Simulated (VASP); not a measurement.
Runs of VASP 6.6.1 on AlRu. The structure is that of space group Pm-3m (No. 221), or close to it. The cells are those of the table. 

```tsv
task	level	potentials or basis	cell	k mesh	cutoff (eV)	smearing	grid for exact exchange (PRECFOCK)	share of exact exchange	gap on the mesh (eV)	pressure (GPa)	relaxed volume (Å³/atom)
single point	PBE0	VASP PAW PBE potentials, release 64 (Ru_pv, Al)	a = 2.972 Å, 2 atoms	6 × 6 × 6	520	fermi-dirac 0.05 eV	Normal	0.25	none	0.0	-
relaxation of cell and atoms	PBE+D3(BJ)	VASP PAW PBE potentials, release 64 (Ru_pv, Al)	relaxed from a = 2.992 Å, 2 atoms	9 × 9 × 9	500	fermi-dirac 0.05 eV	-	-	none	0.0	13.14
single point	PBE	VASP PAW PBE potentials, release 64 (Ru_pv, Al)	a = 2.992 Å, 2 atoms	9 × 9 × 9	500	gaussian 0.025 eV	-	-	none	2.5	-
relaxation of cell and atoms	PBE+D4	VASP PAW PBE potentials, release 64 (Ru_pv, Al)	relaxed from a = 2.992 Å, 2 atoms	9 × 9 × 9	500	fermi-dirac 0.05 eV	-	-	none	0.0	13.20
single point	PBE	VASP PAW PBE potentials, release 64 (Ru_pv, Al)	a = 2.992 Å, 2 atoms	9 × 9 × 9	500	gaussian 0.026 eV	-	-	none	2.5	-
single point	PBE+D3(BJ)	VASP PAW PBE potentials, release 64 (Ru_pv, Al)	a = 2.973 Å, 2 atoms	9 × 9 × 9	500	fermi-dirac 0.05 eV	-	-	none	-0.1	-
single point	PBE0	VASP PAW PBE potentials, release 64 (Ru_sv, Al)	a = 2.992 Å, 2 atoms	6 × 6 × 6	420	fermi-dirac 0.05 eV	Normal	0.25	none	(a)	-
single point	PBE+D4	VASP PAW PBE potentials, release 64 (Ru_pv, Al)	a = 2.978 Å, 2 atoms	9 × 9 × 9	500	fermi-dirac 0.05 eV	-	-	none	-0.1	-
```

Alike in all rows: no spin polarisation.

Q: Estimate the missing entries.

A: (a) -5.5.

Caveats: the PAW data sets were made with another functional, which shifts forces and pressure a little (at least some runs); the cell stands under tension (at least some runs).

A k mesh can miss the band edges, and the runs leave out spin-orbit coupling on Ru.

A gap of «none» marks levels without a gap at the run's occupations.

The runs don't all hold the same shells in valence.

Wall-clock times with 2 atoms in the input: PBE+D3(BJ) single point, 9.2 s; PBE+D4 single point, 9.6 s; PBE single point (2 runs), 9.5 to 9.8 s each; PBE+D3(BJ) cell relaxation, 20 s; PBE+D4 cell relaxation, 22 s; PBE0 single point (2 runs), 8.9 to 83 min each. They ran on one MPI rank of Intel Xeon 6975P-C (Granite Rapids) or Intel Xeon 8259CL. Launch command: `mpirun -np 1 vasp_std > vasp.out`. The times give a sense of scale, and aren't a controlled comparison. The hosts were shared, so the times are rough.
